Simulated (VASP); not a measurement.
# SiC in VASP: single point with PBE

Aim: the single point of SiC with PBE.

All numbers are computed with VASP 6.6.1; they aren't measurements. Logs are shortened: lines on timing, memory, paths and dates and some standing lists are left out, and cuts for length are marked.

## 1. The cell of the first run

The cell holds a slab with vacuum, 8 atoms: a = 6.193 Å, b = 6.193 Å, c = 21.060 Å, α = 90.00°, β = 90.00°, γ = 120.00°.

## 2. Single point, PBE

INCAR

```
SYSTEM = SiC
ALGO = Normal
DIPOL = 0.5 0.5 0.657
EDIFF = 1E-6
ENCUT = 520
GGA = PE
GGA_COMPAT = .FALSE.
IDIPOL = 3
ISIF = 2
ISMEAR = 0
LASPH = .TRUE.
LCHARG = .FALSE.
LDIPOL = .TRUE.
LREAL = .FALSE.
LWAVE = .FALSE.
NBANDS = 26
NELM = 120
NELMDL = -8
PREC = Accurate
SIGMA = 0.04
```

KPOINTS

```
k-points
0
G
  6 6 1
  0 0 0
```

POSCAR

```
SiC
1.0
    0.0000000290      6.1928894640      0.0000000000
   -5.3631996132     -3.0964447069      0.0000000000
    0.0000000000      0.0000000000     21.0600000000
Si C
4 4
Direct
    0.1666666667      0.3333333333      0.6571132178
    0.1663588137      0.8331869872      0.6571133869
    0.6665149585      0.3333376779      0.6572699585
    0.6665191503      0.8334934875      0.6571135472
    0.3331839565      0.1664930047      0.6573385990
    0.3331810470      0.6666712389      0.6570960457
    0.8333598853      0.1668515558      0.6573387605
    0.8330006014      0.6666687267      0.6573389262
```

Potentials or basis: VASP PAW PBE potentials, release 64 (Si, C).

Launch:

```
> cat potpaw_PBE.64/Si/POTCAR potpaw_PBE.64/C/POTCAR > POTCAR
> mpirun -np 1 vasp_std > vasp.out
```

OUTCAR:

```text
SYSTEM = SiC
   EDIFF = 1E-6
   ENCUT = 520
   GGA = PE
   ISIF = 2
   ISMEAR = 0
   LASPH = .TRUE.
   LREAL = .FALSE.
   NELM = 120
   NELMDL = -8
   PREC = Accurate

 ion  position               nearest neighbor table
   1  0.167  0.333  0.657-   7 1.79   6 1.79   5 1.79   3 3.10   2 3.10   4 3.10   4 3.10   2 3.10
                             3 3.10
   2  0.166  0.833  0.657-   5 1.79   6 1.79   8 1.79   3 3.10   1 3.10   4 3.10   4 3.10   1 3.10
                             3 3.10
   3  0.667  0.333  0.657-   5 1.79   7 1.79   8 1.79   1 3.10   4 3.10   2 3.10   2 3.10   4 3.10
                             1 3.10
   4  0.667  0.833  0.657-   8 1.79   6 1.79   7 1.79   3 3.10   2 3.10   1 3.10   1 3.10   2 3.10
                             3 3.10
   5  0.333  0.166  0.657-   2 1.79   3 1.79   1 1.79
   6  0.333  0.667  0.657-   1 1.79   2 1.79   4 1.79
   7  0.833  0.167  0.657-   1 1.79   3 1.79   4 1.79
   8  0.833  0.667  0.657-   4 1.79   3 1.79   2 1.79

  LATTYP: Found a hexagonal cell.
 ALAT       =     6.1928894640
 C/A-ratio  =     3.4006742931

  Lattice vectors:

 A1 = (   0.0000000290,   6.1928894640,   0.0000000000)
 A2 = (  -5.3631996132,  -3.0964447069,   0.0000000000)
 A3 = (   0.0000000000,   0.0000000000,  21.0600000000)

Analysis of symmetry for initial positions (statically):
=====================================================================
 Subroutine PRICEL returns:
 Original cell was already a primitive cell.

 Routine SETGRP: Setting up the symmetry group for a
 hexagonal supercell.

 Subroutine GETGRP returns: Found  3 space group operations
 (whereof  1 operations were pure point group operations)
 out of a pool of 24 trial point group operations.

The static configuration has the point symmetry C_1 .
 The point group associated with its full space group is C_3 .

Analysis of symmetry for dynamics (positions and initial velocities):
=====================================================================
 Subroutine PRICEL returns:
 Original cell was already a primitive cell.

 Routine SETGRP: Setting up the symmetry group for a
 hexagonal supercell.

 Subroutine GETGRP returns: Found  3 space group operations
 (whereof  1 operations were pure point group operations)
 out of a pool of 24 trial point group operations.

The dynamic configuration has the point symmetry C_1 .
 The point group associated with its full space group is C_3 .

[... 104 lines left out ...]
   NELECT =      32.0000    total number of electrons
   NUPDOWN=      -1.0000    fix difference up-down
   EMIN   =  10.00;   EMAX   =-10.00  energy-range for DOS
   EFERMI =   0.00;   METHOD = LEGACY
   ISMEAR =     0;   SIGMA  =   0.04  broadening in eV -4-tet -1-fermi 0-gaus
   EFERMI_NEDOS =   21; number of points for ismear=-14 and -15
   IALGO  =     38    algorithm
   IMIX   =      4    mixing-type and parameters
     AMIX     =   0.40;   BMIX     =  1.00
     AMIX_MAG =   1.60;   BMIX_MAG =  1.00
  volume/ion in A,a.u.               =      87.44       590.04
  Fermi-wavevector in a.u.,A,eV,Ry     =   0.585508  1.106450  4.664346  0.342820
  Thomas-Fermi vector in A             =   1.631625
   LORBIT       =      0    0 simple, 1 ext, 2 COOP (PROOUT), +10 PAW based schemes
   GGA     = PE    functional components
   LHFCALC =     F    Hartree Fock is set to
   AEXX    =    0.0000 exact exchange contribution
   IVDW    =     0    specifies the selected vdW correction
   LEPSILON=     F    determine dielectric tensor
   LRPA    =     F    only Hartree local field effects (RPA)
 non-spin polarized calculation
 Gauss-broadening in eV      SIGMA  =   0.04
  energy-cutoff  :      520.00
  volume of cell :      699.48
 maximum number of plane-waves:     18895
 NGX is ok and might be reduce to    48
   NGX = 23   NGY = 23   NGZ = 79

 dipolmoment           0.000000      0.000000     -0.000001 electrons x Angstroem

 number of electron      32.0000001 magnetization

 dipolmoment           0.000000      0.000000      0.002456 electrons x Angstroem

 Free energy of the ion-electron system (eV)
  ---------------------------------------------------
  ext. energy  EPLUGINS =         0.00000000
  ---------------------------------------------------
  free energy    TOTEN  =       -56.21490564 eV

  energy without entropy =      -56.21490564  energy(sigma->0) =      -56.21490564

 E-fermi :  -3.2259     XC(G=0):  -2.0699

 val. band max:       -3.4629186415   @ k =   0.3333   0.3333   0.0000
 cond. band min:      -0.9269129186   @ k =   0.0000   0.0000   0.0000
 fundamental gap:      2.5360057229
 Fermi energy:        -3.2258623932

 k-point     1 :       0.0000    0.0000    0.0000
  band No.  band energies     occupation
      1     -17.1450      2.00000
      2     -14.1988      2.00000
      3     -14.1987      2.00000
      4     -14.1985      2.00000
      5     -11.3389      2.00000
      6     -11.3387      2.00000
[... 221 lines left out ...]
     25       3.0015      0.00000
     26       3.0015      0.00000

------------------------ aborting loop because EDIFF is reached ----------------------------------------

 vacuum level on the upper side and lower side of the slab       (xc-potential included)        -0.093        -0.107

  FORCE on cell =-STRESS in cart. coord.  units (eV):
  Direction    XX          YY          ZZ          XY          YZ          ZX
  --------------------------------------------------------------------------------------
  -------------------------------------------------------------------------------------
  Total       -0.0422555     -0.0422555     -0.0252606      0.0000002      0.0000000      0.0000000
  in kB       -0.0967872     -0.0967872     -0.0578599      0.0000005      0.0000000      0.0000000
  external PRESSURE =      -0.0838114 kB  Pullay stress =       0.0000000 kB

 VOLUME and BASIS-vectors are now :
 -----------------------------------------------------------------------------
  energy-cutoff  :      520.00
  volume of cell :      699.48
      direct lattice vectors                 reciprocal lattice vectors
     0.000000029  6.192889464  0.000000000    -0.093227930  0.161475513  0.000000000
    -5.363199613 -3.096444707  0.000000000    -0.186455861  0.000000001  0.000000000
     0.000000000  0.000000000 21.060000000     0.000000000  0.000000000  0.047483381

 POSITION                                       TOTAL-FORCE (eV/Angst)
 -----------------------------------------------------------------------------------
     -1.78773      0.00000     13.83880        -0.000988     -0.000363      0.018908
     -4.46855     -1.54968     13.83881         0.000180      0.001037      0.018908
     -1.78776      3.09549     13.84211        -0.000000     -0.000000      0.002974
     -4.47019      1.54681     13.83881         0.000808     -0.000674      0.018908
     -0.89294      1.54784     13.84355        -0.009751     -0.006168     -0.016902
     -3.57549     -0.00096     13.83844        -0.000000     -0.000000     -0.008989
     -0.89486      4.64426     13.84355         0.010218     -0.005361     -0.016902
     -3.57548      3.09438     13.84356        -0.000466      0.011529     -0.016902
 -----------------------------------------------------------------------------------
    total drift:                                0.000172      0.001747      0.000088

  FREE ENERGIE OF THE ION-ELECTRON SYSTEM (eV)
  ---------------------------------------------------
  free  energy   TOTEN  =       -56.2149056358 eV

  energy  without entropy=      -56.2149056358  energy(sigma->0) =      -56.21490564

 vacuum level on the upper side and lower side of the slab         1.507         1.493
```

Run time: 6 min. Hardware: 1 thread of Oxide Virtual Turin-like, shared host; peak memory 0.69 GiB.

What came out:

| Quantity | Value |
| --- | --- |
| Free energy | -56.2149 eV |
| Largest force | 0.020 eV/Å |
| Band gap on the k mesh | 2.54 eV |

Forces on the atoms (eV/Å):
```
Si  -0.001  0.000  0.019
Si   0.000  0.001  0.019
Si   0.000  0.000  0.003
Si   0.001 -0.001  0.019
C   -0.010 -0.006 -0.017
C    0.000  0.000 -0.009
C    0.010 -0.005 -0.017
C    0.000  0.012 -0.017
```

Levels at points of the mesh, in eV from the valence-band top:
```
           k point  band 12  band 13  band 14  band 15  band 16  band 17  band 18  band 19  band 20  band 21
(0.00, 0.00, 0.00)    -1.33    -1.33    -0.70    -0.70    -0.70     2.54     2.54     2.54     3.06     3.84
(0.50, 0.00, 0.00)    -2.71    -2.20    -2.20    -0.90    -0.90     3.40     3.40     4.14     4.14     5.44
```
